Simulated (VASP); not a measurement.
Write the native input for VASP 6.6.1 that does the following.

| Property | Result |
| --- | --- |
| Task | single point |
| Functional | LDA |
| Potentials or basis | VASP PAW LDA potentials, release 64 (N) |
| Cutoff | 520 eV |
| k mesh | 1 × 1 × 1 |
| Occupations | gaussian, width 0.01 eV |
| Spin | no spin polarisation |
| Dipole correction | no |
| Further INCAR settings | ALGO = Normal; EDIFF = 1e-06; NBANDS = 12; NELMDL = -8 |

The structure of N2 lies in POSCAR:

```
N
1.0
   11.0000000000      0.0000000000      0.0000000000
    0.0000000000     11.5000000000      0.0000000000
    0.0000000000      0.0000000000     12.0000000000
N
2
Direct
    0.5000000000      0.5000000000      0.4544544672
    0.5000000000      0.5000000000      0.5480455328
```

One way to write it, as run:

INCAR

```
PREC = Accurate
ENCUT = 520
EDIFF = 1E-6
ISMEAR = 0
SIGMA = 0.01
LREAL = False
LASPH = True
NELM = 120
ALGO = Normal
ISIF = 2
LWAVE = False
LCHARG = False
GGA = CA
NBANDS = 12
GGA_COMPAT = False
NELMDL = -8
```

KPOINTS

```
Automatic mesh
0
Gamma
  1 1 1
```

Potentials or basis: VASP PAW LDA potentials, release 64 (N).

Command:

```console
$ cat potpaw_LDA.64/N/POTCAR > POTCAR
$ mpirun -np 1 vasp_gam > vasp.out
```

Results of the run:

- Largest force: 2.861 eV/Å
- Gap between the frontier levels: 7.84 eV

Caveat: the standard files for N, O and F lose accuracy on very short bonds.

Wall time 52 s on 1 thread of Intel Xeon 8481C, on a shared host, peak memory 0.68 GiB.
